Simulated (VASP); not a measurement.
Here is a VASP 6.6.1 calculation.

INCAR

```
ALGO = Normal
EDIFF = 1E-8
ENCUT = 520
GGA = CA
ISIF = 2
ISMEAR = -1
LASPH = True
LCHARG = False
LEFG = True
LREAL = False
LWAVE = False
NBANDS = 18
NELM = 100
PREC = Accurate
SIGMA = 0.05
```

KPOINTS

```
k-points
0
Gamma
  9 9 9
```

The input POSCAR:

```
ScPd
1.0
    3.2830000000      0.0000000000      0.0000000000
    0.0000000000      3.2830000000      0.0000000000
    0.0000000000      0.0000000000      3.2830000000
Sc Pd
1 1
Direct
    0.4400000000      0.4400000000      0.4400000000
    0.0600000000      0.0600000000      0.0600000000
```

Potentials or basis: VASP PAW LDA potentials, release 64 (Sc_sv, Pd).

Launch:

```console
$ cat potpaw_LDA.64/Sc_sv/POTCAR potpaw_LDA.64/Pd/POTCAR > POTCAR
$ mpirun -np 1 vasp_std > vasp.out
```

Task: What does it give for the pressure?

Result: 12.1 GPa.

Task: What does it give for the largest force?

Result: 4.404 eV/Å.

Electric field gradients, principal values (V/Å²):
```csv
atom,least,middle,greatest (by size)
1 Sc,-6.022,-6.022,12.043
2 Pd,-33.865,-33.865,67.731
```

Caveat: the cell differs from its parent crystal (shortest bond scaled by 0.76); the cell stands under pressure; without QUAD_EFG the Cq values of the log hold for a quadrupole moment of 1 mb, not for the nuclei; forces of over 1 eV/Å act on the atoms, so gaps and moduli don't describe the material at rest.

The VASP run behind this (2 atoms in its input) took 26 s of wall time on one MPI rank of Intel Xeon Platinum 8259CL (Skylake/Cascade Lake). The host was shared with other jobs.
